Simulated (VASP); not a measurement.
The system is BaErB4.

```xyz
6
Lattice="2.5412 1.4671 3.9699 -2.5412 1.4671 3.9699 0.0000 -2.9343 3.9699" Properties=species:S:1:pos:R:3 pbc="T T T"
Ba    0.0000    0.0000   11.8861
Er    0.0000    0.0000    4.5209
B     0.0000   -1.4511    6.4595
B     1.2567    0.7255    6.4595
B    -1.2567    0.7255    6.4595
B     0.0000    0.0000    8.8762
```

The cell was generated, and may not be a known phase.

```yaml
Program: VASP 6.6.1
Task: relaxation of cell and atoms
Functional: PBE
Potentials_or_basis: VASP PAW PBE potentials, release 64 (Ba_sv, Er_3, B), 4f in core
Cutoff: 500 eV
k_mesh: 6 × 6 × 6
Occupations: gaussian, width 0.1 eV
Spin: no spin polarisation
```

At the start: pressure 6.1 GPa; volume 14.80 Å³/atom.

Where does the relaxation end?

Over 29 steps the energy falls by 1089.4 meV/atom and the volume is 17.00 Å³/atom (+14.9 %); space group R3m (No. 160, to 0.1 Å) before and after.

Step by step:
```tsv
step	energy change (eV)	largest force (eV/Å)	pressure (GPa)	volume (Å³)
1	0.0000	1.4019	6.09	88.81
2	-0.3378	1.4074	-0.99	96.21
3	-0.3666	1.4237	-3.02	99.08
4	-0.7573	1.8710	-3.14	98.92
5	-2.6408	3.1616	-2.58	98.44
6	-0.3502	22.0765	33.56	97.42
7	-3.2935	3.2365	-1.84	98.30
8	-4.8426	2.0835	6.10	97.87
9	-4.8357	2.2096	7.95	97.82
10	-5.3801	1.6273	-4.21	110.97
11	-5.3806	1.6009	-3.87	110.45
12	-5.8722	1.1114	-2.62	112.39
13	-5.9301	2.2436	-1.71	113.10
14	-6.2163	1.1310	-2.33	111.24
15	-6.3499	1.1620	-2.00	108.54
16	-6.4918	0.4316	-0.74	103.78
17	-6.4945	0.4459	-0.45	103.07
18	-6.5100	0.3542	0.49	102.06
19	-6.5120	0.3758	1.02	101.54
20	-6.5194	0.2961	0.87	101.51
21	-6.5329	0.1359	0.46	101.41
22	-6.5227	0.3857	-0.20	101.20
23	-6.5349	0.0907	0.25	101.35
24	-6.5349	0.0836	0.26	101.35
25	-6.5356	0.0523	0.19	101.51
26	-6.5362	0.0614	-0.03	101.98
27	-6.5363	0.0512	0.02	101.87
28	-6.5364	0.0416	-0.03	101.92
29	-6.5365	0.0249	-0.13	102.02
```

Final structure:
```yaml
crystal:
  lattice:
    - [2.88023, 1.66290, 3.54997]
    - [-2.88023, 1.66290, 3.54997]
    - [0.00000, -3.32580, 3.54997]
  atoms:
    - { symbol: Ba, position: [0.99490, 0.99490, 0.99490] }
    - { symbol: Er, position: [0.34848, 0.34848, 0.34848] }
    - { symbol: B, position: [0.46708, 0.46708, 0.77695] }
    - { symbol: B, position: [0.77695, 0.46708, 0.46708] }
    - { symbol: B, position: [0.46708, 0.77695, 0.46708] }
    - { symbol: B, position: [0.69551, 0.69551, 0.69551] }
```

Caveat: an odd number of electrons without spin polarisation forces a metal; a magnetic or distorted state may lie lower.

Timing: the PBE cell relaxation behind this (6 atoms in its input) needed 28 min of wall time on one MPI rank of Intel Xeon Platinum 8375C (Ice Lake). Launch command: `mpirun -np 1 vasp_std > vasp.out`. The host was shared, so the time is rough.
